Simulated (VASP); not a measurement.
# BN (Fmm2) in VASP: notebook

Runs on BN. Level: LDA. Tasks: single point, relaxation of cell and atoms.

Program: VASP 6.6.1. These are calculated values, not measurements. Logs are shortened: lines on timing, memory, paths and dates and some standing lists are left out, and cuts for length are marked.

### 1 The cell of the first run

It takes space group Fmm2 (No. 42, orthorhombic). Conventional cell: a = 2.490 Å, b = 6.557 Å, c = 4.306 Å, α = 90.00°, β = 90.00°, γ = 90.00°. Within 1.9 Å of B (site symmetry mm2) lie 3 N at 1.44 Å. N (site symmetry mm2) has 3 B at 1.44 Å within 1.9 Å.

### 2 Single point, LDA

Input file INCAR:

```
SYSTEM = BN
ALGO = Normal
EDIFF = 1E-6
ENCUT = 600
GGA_COMPAT = .False.
ISIF = 2
ISMEAR = 0
LASPH = .True.
LCHARG = .False.
LREAL = .False.
LWAVE = .False.
NBANDS = 11
NELM = 120
PREC = Accurate
SIGMA = 0.02
```

Input file KPOINTS:

```
k-points
0
Gamma
  8 8 8
  0 0 0
```

Input file POSCAR:

```
BN
1.0
    0.0000000000      3.2784130323      2.1527777060
    1.2448150612      0.0000000000      2.1527777060
    1.2448150612      3.2784130323      0.0000000000
B N
1 1
Direct
    0.0001262734      0.0001262734      0.9998737266
    0.6665737166      0.6665737166      0.3334262834
```

Potentials or basis: VASP PAW LDA potentials, release 64 (B, N).

Command:

```console
cat potpaw_LDA.64/B/POTCAR potpaw_LDA.64/N/POTCAR > POTCAR
mpirun -np 1 vasp_std > vasp.out
```

OUTCAR:

```text
SYSTEM = BN
   EDIFF = 1E-6
   ENCUT = 600
   ISIF = 2
   ISMEAR = 0
   LASPH = .True.
   LREAL = .False.
   NELM = 120
   PREC = Accurate

 ion  position               nearest neighbor table
   1  0.000  0.000  1.000-   2 1.44   2 1.44   2 1.44
   2  0.667  0.667  0.333-   1 1.44   1 1.44   1 1.44

  LATTYP: Found a face centered orthorhombic cell.
 ALAT       =     2.4896301224
 B/A-ratio  =     1.7293956131
 C/A-ratio  =     2.6336546966

  Lattice vectors:

 A1 = (  -0.0000000000,   3.2784130323,   2.1527777060)
 A2 = (  -1.2448150612,   3.2784130323,   0.0000000000)
 A3 = (  -1.2448150612,   0.0000000000,   2.1527777060)

Analysis of symmetry for initial positions (statically):
=====================================================================
 Subroutine PRICEL returns:
 Original cell was already a primitive cell.

 Routine SETGRP: Setting up the symmetry group for a
 face centered orthorhombic supercell.

 Subroutine GETGRP returns: Found  4 space group operations
 (whereof  4 operations were pure point group operations)
 out of a pool of  8 trial point group operations.

The static configuration has the point symmetry C_2v.

Analysis of symmetry for dynamics (positions and initial velocities):
=====================================================================
 Subroutine PRICEL returns:
 Original cell was already a primitive cell.

 Routine SETGRP: Setting up the symmetry group for a
 face centered orthorhombic supercell.

 Subroutine GETGRP returns: Found  4 space group operations
 (whereof  4 operations were pure point group operations)
 out of a pool of  8 trial point group operations.

The dynamic configuration has the point symmetry C_2v.

 Subroutine INISYM returns: Found  4 space group operations
 (whereof  4 operations are pure point group operations),
 and found     1 'primitive' translations

----------------------------------------------------------------------------------------

                                     Primitive cell

  volume of cell :      17.5710

  direct lattice vectors                    reciprocal lattice vectors
     0.000000000  3.278413032  2.152777706    -0.401666091  0.152512815  0.232258072
     1.244815061  0.000000000  2.152777706     0.401666091 -0.152512815  0.232258072
     1.244815061  3.278413032  0.000000000     0.401666091  0.152512815 -0.232258072

  length of vectors
     3.922045877  2.486768262  3.506787212     0.488405180  0.488405180  0.488405180

  position of ions in fractional coordinates (direct lattice)
[... 88 lines left out ...]
   TEBEG  =    0.0;   TEEND  =   0.0 temperature during run
   PSTRESS=    0.0 pullay stress
   NELECT =       8.0000    total number of electrons
   NUPDOWN=      -1.0000    fix difference up-down
   EMIN   =  10.00;   EMAX   =-10.00  energy-range for DOS
   EFERMI =   0.00;   METHOD = LEGACY
   ISMEAR =     0;   SIGMA  =   0.02  broadening in eV -4-tet -1-fermi 0-gaus
   EFERMI_NEDOS =   21; number of points for ismear=-14 and -15
   IALGO  =     38    algorithm
   IMIX   =      4    mixing-type and parameters
     AMIX     =   0.40;   BMIX     =  1.00
     AMIX_MAG =   1.60;   BMIX_MAG =  1.00
  volume/ion in A,a.u.               =       8.79        59.29
  Fermi-wavevector in a.u.,A,eV,Ry     =   1.259425  2.379968 21.580895  1.586151
  Thomas-Fermi vector in A             =   2.392985
   LORBIT       =      0    0 simple, 1 ext, 2 COOP (PROOUT), +10 PAW based schemes
   GGA     = CA    functional components
   LHFCALC =     F    Hartree Fock is set to
   AEXX    =    0.0000 exact exchange contribution
   IVDW    =     0    specifies the selected vdW correction
   LEPSILON=     F    determine dielectric tensor
   LRPA    =     F    only Hartree local field effects (RPA)
 non-spin polarized calculation
 Gauss-broadening in eV      SIGMA  =   0.02
  energy-cutoff  :      600.00
  volume of cell :       17.57
 maximum number of plane-waves:       604
   NGX = 15   NGY =  9   NGZ = 13

 number of electron       8.0000000 magnetization

 Free energy of the ion-electron system (eV)
  ---------------------------------------------------
  ext. energy  EPLUGINS =         0.00000000
  ---------------------------------------------------
  free energy    TOTEN  =       -19.28908925 eV

  energy without entropy =      -19.28908925  energy(sigma->0) =      -19.28908925

 E-fermi :   2.8128     XC(G=0): -10.6458

 val. band max:        2.6007639880   @ k =   0.5000  -0.3750   0.1250
 cond. band min:       5.8727333748   @ k =   0.0000   0.5000   0.5000
 fundamental gap:      3.2719693868
 Fermi energy:         2.8128141742

 k-point     1 :       0.0000    0.0000    0.0000
  band No.  band energies     occupation
      1     -15.3853      2.00000
      2      -1.8227      2.00000
      3       1.0390      2.00000
      4       1.0422      2.00000
      5       7.3405      0.00000
      6      13.9628      0.00000
      7      14.0773      0.00000
      8      15.5820      0.00000
      9      17.5366      0.00000
     10      28.1275      0.00000
     11      30.3625      0.00000
[... 309 lines left out ...]
 k-point    24 :       0.3750    0.0000    0.1250
  band No.  band energies     occupation
      1     -14.0471      2.00000
      2      -2.7495      2.00000
      3      -1.4936      2.00000
      4      -0.6114      2.00000
      5      10.3791      0.00000
      6      12.8980      0.00000
      7      14.1181      0.00000
      8      18.5221      0.00000
      9      19.8245      0.00000
     10      23.5517      0.00000
     11      27.4604      0.00000

 [... further k-points ...]

------------------------ aborting loop because EDIFF is reached ----------------------------------------

  FORCE on cell =-STRESS in cart. coord.  units (eV):
  Direction    XX          YY          ZZ          XY          YZ          ZX
  --------------------------------------------------------------------------------------
  -------------------------------------------------------------------------------------
  Total        0.0927745     -0.0268324      0.0924306      0.0000000      0.0000000      0.0000000
  in kB        8.4594347     -2.4466576      8.4280769      0.0000000      0.0000000      0.0000000
  external PRESSURE =       4.8136180 kB  Pullay stress =       0.0000000 kB

 VOLUME and BASIS-vectors are now :
 -----------------------------------------------------------------------------
  energy-cutoff  :      600.00
  volume of cell :       17.57
      direct lattice vectors                 reciprocal lattice vectors
     0.000000000  3.278413032  2.152777706    -0.401666091  0.152512815  0.232258072
     1.244815061  0.000000000  2.152777706     0.401666091 -0.152512815  0.232258072
     1.244815061  3.278413032  0.000000000     0.401666091  0.152512815 -0.232258072

 POSITION                                       TOTAL-FORCE (eV/Angst)
 -----------------------------------------------------------------------------------
      1.24482      3.27841      0.00054         0.000000      0.000000     -0.000048
      1.24482      3.27841      2.86997         0.000000      0.000000      0.000048
 -----------------------------------------------------------------------------------
    total drift:                                0.000002      0.000003     -0.000022

  FREE ENERGIE OF THE ION-ELECTRON SYSTEM (eV)
  ---------------------------------------------------
  free  energy   TOTEN  =       -19.2890892481 eV

  energy  without entropy=      -19.2890892481  energy(sigma->0) =      -19.28908925
```

Wall time 17 s (1 thread of Intel Xeon Platinum 8375C at 2.90GHz (Ice Lake), shared host); peak memory 0.14 GiB.

What came out:

- Free energy: -19.2891 eV
- Pressure: 0.5 GPa
- Band gap on the k mesh: 3.27 eV (least direct gap 4.70 eV)

A k mesh can miss the band edges.

### 3 Relaxation of cell and atoms, LDA

This run uses another cell than the first one, of 9.48 Å³/atom.

Input file INCAR:

```
SYSTEM = BN
  PREC = Accurate
  ENCUT = 600
  EDIFF = 1E-7
  ISMEAR = 0
  SIGMA = 0.02
  LREAL = .False.
  LASPH = .True.
  NELM = 120
  ALGO = Normal
  ISIF = 3
  LWAVE = .False.
  LCHARG = .False.
  IBRION = 2
  NSW = 100
  EDIFFG = -0.002
  GGA_COMPAT = .False.
  NELMIN = 4
```

Input file KPOINTS:

```
Automatic mesh
0
Gamma
  8 8 8
  0 0 0
```

Input file POSCAR:

```
BN
1.0
    0.0000000000      3.4953158300      2.1660912400
    1.2516321000      0.0000000000      2.1660912400
    1.2516321000      3.4953158300      0.0000000000
B N
1 1
Direct
    0.0000486500      0.0000486500      0.9999513500
    0.6666513400      0.6666513400      0.3333486600
```

Potentials or basis: VASP PAW LDA potentials, release 64 (B, N).

Command:

```console
cat potpaw_LDA.64/B/POTCAR potpaw_LDA.64/N/POTCAR > POTCAR
mpirun -np 1 vasp_std > vasp.out
```

It took 4.8 min on 1 thread of Intel Xeon Platinum 8375C at 2.90GHz (Ice Lake), shared host; peak memory 0.14 GiB.

Results (log left out):

```
Free energy                           : -19.2917 eV
Relaxed volume                        : 8.71 Å³/atom
Relaxed cell                          : a = 3.895 Å, b = 2.488 Å, c = 3.476 Å, α = 79.66°, β = 38.94°, γ = 61.40°
Space group after relaxing (to 0.1 Å) : Fmm2 (No. 42)
Energy gained by relaxing             : 5.1 meV/atom
Ionic steps                           : 26
Pressure after relaxing               : 0.0 GPa
Band gap on the k mesh                : 3.20 eV (least direct gap 4.70 eV)
```

The path:
| step | energy change (eV) | largest force (eV/Å) | pressure (GPa) | volume (Å³) |
| --- | --- | --- | --- | --- |
| 1 | 0.0000 | 0.0106 | -3.95 | 18.95 |
| 2 | 0.0089 | 0.0373 | 6.96 | 18.32 |
| 3 | -0.0034 | 0.0044 | -0.38 | 18.73 |
| 4 | -0.0034 | 0.0047 | -0.30 | 18.73 |
| 5 | -0.0039 | 0.0126 | -0.29 | 18.66 |
| 6 | -0.0054 | 0.0646 | -0.23 | 18.47 |
| 7 | -0.0077 | 0.1695 | -0.10 | 18.08 |
| 8 | -0.0084 | 0.3837 | 0.37 | 17.30 |
| 9 | -0.0089 | 0.2857 | 0.12 | 17.65 |
| 10 | -0.0090 | 0.2684 | 0.12 | 17.64 |
| 11 | -0.0094 | 0.2169 | 0.10 | 17.59 |
| 12 | -0.0100 | 0.1146 | 0.08 | 17.49 |
| 13 | -0.0100 | 0.0870 | 0.06 | 17.29 |
| 14 | -0.0102 | 0.0141 | 0.07 | 17.39 |
| 15 | -0.0102 | 0.0087 | 0.07 | 17.39 |
| 16 | -0.0102 | 0.0080 | 0.06 | 17.39 |
| 17 | -0.0102 | 0.0059 | 0.03 | 17.39 |
| 18 | -0.0102 | 0.0016 | -0.03 | 17.41 |
| 19 | -0.0102 | 0.0009 | -0.04 | 17.41 |
| 20 | -0.0102 | 0.0004 | -0.05 | 17.41 |
| 21 | -0.0102 | 0.0004 | -0.04 | 17.41 |
| 22 | -0.0102 | 0.0007 | -0.04 | 17.41 |
| 23 | -0.0102 | 0.0015 | -0.02 | 17.41 |
| 24 | -0.0102 | 0.0051 | 0.00 | 17.41 |
| 25 | -0.0102 | 0.0041 | -0.01 | 17.41 |
| 26 | -0.0102 | 0.0010 | 0.01 | 17.41 |

Final structure:
```yaml
crystal:
  lattice:
    - [0.00000, 3.24479, 2.15401]
    - [1.24582, 0.00000, 2.15401]
    - [1.24582, 3.24479, 0.00000]
  atoms:
    - { symbol: B, position: [0.00014, 0.00014, 0.99986] }
    - { symbol: N, position: [0.66656, 0.66656, 0.33344] }
```

Levels at points of the mesh, in eV from the valence-band top:
```csv
k point,band 2,band 3,band 4,band 5,band 6,band 7
"(0.00, 0.00, 0.00)",-4.37,-1.59,-1.58,4.79,11.32,11.44
"(0.50, 0.00, 0.00)",-9.20,-4.43,-1.24,4.26,9.83,13.26
"(0.50, 0.50, 0.00)",-9.36,-4.43,-0.46,5.91,9.33,11.96
"(0.50, 0.00, 0.50)",-6.81,-1.63,-1.57,10.02,11.25,11.37
"(0.00, 0.50, 0.50)",-9.02,-4.51,-1.93,3.20,9.79,14.60
```

A k mesh can miss the band edges.
